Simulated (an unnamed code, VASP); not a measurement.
**C in VASP and in the unnamed code**

```
C
1.0
     0.00000    2.16872    3.41366
     1.25208    0.00000    3.41366
     1.25208    2.16872    0.00000
C
2
Direct
  0.16667 0.83333 0.16667
  0.83333 0.16667 0.83333
```

Change from the starting cell: volume scaled by 1.06, PAW files.

Alike in both runs: task electric field gradients; functional PBE; k mesh 18 × 18 × 18; occupations fermi-dirac, width 0.05 eV; no spin polarisation.

```csv
,VASP,unnamed code
version,VASP 6.6.1,unnamed code
potentials or method,"VASP PAW PBE potentials, release 64 (C)","PAW with the unnamed code's default frozen-core files, scalar-relativistic"
plane-wave cutoff (eV),520,420
valence electrons in the cell,8,8
```

|  | VASP | unnamed code | unnamed code less VASP |
| --- | --- | --- | --- |
| pressure (GPa) | -10.3 | -10.7 | -0.41 |
| traceless stress, the component that is largest in VASP (GPa) | 13.37 | 13.84 | +0.472 |
| size of Vzz on the site where it differs most (V/Å²) | 27.8 | 20.8 | -7.02 |

The functional is the same, so the differences come from potentials, cutoffs and numerics.

Run times:

- unnamed code: 10 s of wall time on 1 thread of an Arm Neoverse V1, started by `dft run input.yaml --threads 1 --pin off --max-ram 2048MiB --backend cpu --events-out ev --progress --plain --runs-dir out`.

Each run was timed once on a host shared with other jobs, which can slow it. A time includes anything else that the run computed. The unnamed code was a development build. These times show the scale of the cost.
